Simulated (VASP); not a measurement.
Wanted: the native input for a VASP 6.6.1 run.

* Task: single point
* Functional: r2SCAN
* Potentials or basis: VASP PAW PBE potentials, release 64 (W_sv, Se)
* Cutoff: 520 eV
* k mesh: 12 × 12 × 2
* Occupations: gaussian, width 0.01 eV
* Spin: no spin polarisation
* Dipole correction: no
* Further INCAR settings: ALGO = Normal; EDIFF = 1e-06; NBANDS = 35

The system is WSe2.

```
W Se
1.0
     3.29967    0.00000    0.00000
    -1.64983    2.85760    0.00000
     0.00000    0.00000   13.14870
W Se
2 4
Direct
  0.33333 0.66667 0.25000
  0.66667 0.33333 0.75000
  0.66667 0.33333 0.37666
  0.66667 0.33333 0.12334
  0.33333 0.66667 0.87666
  0.33333 0.66667 0.62334
```

The input as run:

POSCAR

```
WSe2
1.0
    3.2996674501      0.0000000000      0.0000000000
   -1.6498337251      2.8575958358      0.0000000000
    0.0000000000      0.0000000000     13.1487008971
W Se
2 4
Direct
    0.3333333333      0.6666666667      0.2500000000
    0.6666666667      0.3333333333      0.7500000000
    0.6666666667      0.3333333333      0.3766602602
    0.6666666667      0.3333333333      0.1233397398
    0.3333333333      0.6666666667      0.8766602602
    0.3333333333      0.6666666667      0.6233397398
```

INCAR.step1

```
PREC = Accurate
ENCUT = 520
ISMEAR = 0
SIGMA = 0.01
LREAL = False
LASPH = True
NELM = 100
NBANDS = 35
GGA = PE
ALGO = Normal
EDIFF = 1E-4
LWAVE = True
LCHARG = False
```

INCAR.step2

```
PREC = Accurate
ENCUT = 520
EDIFF = 1E-6
ISMEAR = 0
SIGMA = 0.01
LREAL = False
LASPH = True
NELM = 100
ALGO = Normal
ISIF = 2
LWAVE = False
LCHARG = True
METAGGA = R2SCAN
LMIXTAU = True
LELF = True
LVHAR = True
NBANDS = 35
ISTART = 1
```

KPOINTS

```
regular mesh
0
Gamma
  12 12 2
```

Potentials or basis: VASP PAW PBE potentials, release 64 (W_sv, Se).

Run with:

```sh
$ cat potpaw_PBE.64/W_sv/POTCAR potpaw_PBE.64/Se/POTCAR > POTCAR
$ cp INCAR.step1 INCAR
$ mpirun -np 1 vasp_std > vasp.out
$ cp INCAR.step2 INCAR
$ mpirun -np 1 vasp_std > vasp.out
```

Results of the run:

```json
{
  "Pressure": "1.7 GPa",
  "Largest force": "0.008 eV/Å",
  "Band gap on the k mesh": "1.16 eV (least direct gap 1.61 eV)"
}
```

Caveat: the PAW data sets were made with another functional, which shifts forces and pressure a little; spin-orbit coupling is left out, which moves the levels of the heavy elements.

Run time: 16 min on 1 thread of AMD EPYC 7R13 (shared host), peak memory 0.38 GiB.
